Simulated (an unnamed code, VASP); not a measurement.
# Sc in VASP and in the unnamed code

```
Sc
1.0
     5.56947    3.21553    1.45712
    -5.56947    3.21553    1.45712
     0.00000   -6.43107    1.45712
Sc
6
Direct
  0.58450 0.35100 0.24650
  0.24650 0.58450 0.35100
  0.35100 0.24650 0.58450
  0.41550 0.64900 0.75350
  0.75350 0.41550 0.64900
  0.64900 0.75350 0.41550
```

Alike in both runs: task single point; functional PBE; k mesh 6 × 6 × 6; occupations gaussian, width 0.1 eV; no spin polarisation.

|  | VASP | unnamed code |
| --- | --- | --- |
| version | VASP 6.6.1 | unnamed code |
| potentials or method | VASP PAW PBE potentials, release 64 (Sc_sv) | scalar-relativistic, plane waves, PAW |
| plane-wave cutoff (eV) | 520 | 420 |
| valence electrons in the cell | 66 | 66 |

VASP gave:

* gap on the k mesh at the Fermi level (eV): none
* pressure (GPa): 4.4
* traceless stress, the component that is largest in VASP (GPa): -7.67
* rms of the force components (eV/Å): 2.453

**Question.** Estimate the unnamed code's values.

**Answer.** gap on the k mesh at the Fermi level (eV): none; pressure (GPa): 3.3; traceless stress, the component that is largest in VASP (GPa): -7.15; rms of the force components (eV/Å): 2.284.

Atom by atom the forces differ by 0.170 eV/Å (rms over components). A gap of «none» marks a metal or a gap that the smearing closes. With one functional, cell and mesh, what is left measures potentials, basis and numerics.
